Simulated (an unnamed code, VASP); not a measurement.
SiO2 in VASP and in the unnamed code

```
Si O
1.0
     4.22990    0.00000    0.00000
     0.00000    4.22990    0.00000
     0.00000    0.00000    2.98070
Si O
2 4
Direct
  0.50000 0.50000 0.50000
  0.00000 0.00000 0.00000
  0.69443 0.69443 0.00000
  0.19443 0.80557 0.50000
  0.30557 0.30557 0.00000
  0.80557 0.19443 0.50000
```

Alike in both runs: task single point; functional LDA; k mesh 6 × 6 × 8; occupations gaussian, width 0.05 eV; no spin polarisation.

```csv
,VASP,unnamed code
version,VASP 6.6.1,unnamed code
potentials or method,"VASP PAW LDA potentials, release 64 (Si, O), cutoff 520 eV","scalar-relativistic, plane waves, PAW"
valence electrons in the cell,32,32
```

|  | VASP | unnamed code | unnamed code less VASP |
| --- | --- | --- | --- |
| gap on the k mesh at the Fermi level (eV) | 2.98 | 2.98 | +0.001 |
| least direct gap on the mesh (eV) | 2.98 | 2.98 | +0.001 |
| rms of the force components (eV/Å) | 0.068 | 0.070 | +0.0014 |

LDA's correlation is that of Perdew and Zunger in VASP and of Perdew and Wang (1992) in the unnamed code. Atom by atom the forces differ by 0.001 eV/Å (rms over components).

Time and hardware:

- unnamed code: 3.7 s of wall time on 2 threads of an Arm Neoverse N1, started by `dft run input.yaml --threads 2 --pin off --max-ram 4096MiB --backend cpu --events-out ev --progress --plain --runs-dir out`.

Each run was timed once on a host shared with other jobs, which can slow it. A run may also have computed things that aren't shown. The unnamed code was a development build. These times show the scale of the cost.
